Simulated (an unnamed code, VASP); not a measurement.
One calculation of TaN, two programs

```
Ta N
1.0
     2.87486    0.00000    0.00000
    -1.43743    2.48970    0.00000
     0.00000    0.00000    2.77622
Ta N
1 1
Direct
  0.66667 0.33333 0.00000
  0.33333 0.66667 0.50000
```

Alike in both runs: task relaxation of cell and atoms; functional PBE; k mesh 12 × 12 × 8; occupations gaussian, width 0.1 eV; no spin polarisation.

|  | VASP | unnamed code |
| --- | --- | --- |
| version | VASP 6.6.1 | unnamed code |
| potentials or method | VASP PAW PBE potentials, release 64 (Ta_pv, N) | scalar-relativistic, plane waves, PAW |
| plane-wave cutoff (eV) | 600 | 420 |
| valence electrons in the cell | 16 | 18 |

VASP gave:

```
gap on the k mesh at the Fermi level, each at its own relaxed structure (eV)  : none
relaxed volume (Å³/atom)                                                      : 10.93
relaxed length of the cell vector where the two differ most in proportion (Å) : 2.951
```

Estimate the unnamed code's values.

gap on the k mesh at the Fermi level, each at its own relaxed structure (eV): none; relaxed volume (Å³/atom): 10.92; relaxed length of the cell vector where the two differ most in proportion (Å): 2.950.

A gap of «none» marks a metal or a gap that the smearing closes. VASP's potentials hold 16 valence electrons a cell and the unnamed code's 18, so a difference there can come from the potentials and not from the codes.

Spin-orbit coupling is off throughout.

Run times:

- unnamed code: 27 s of wall time on 2 threads of an Intel Xeon at 2.5 GHz (Skylake/Cascade Lake), started by `dft run input.yaml --threads 2 --pin off --max-ram 5120MiB --backend cpu --events-out ev --progress --plain --runs-dir out`.

Each run was timed once on a shared host, so it is rough. The unnamed code's time covers its whole relaxation, of 8 steps. The unnamed code was a development build. These times show the scale of the cost.
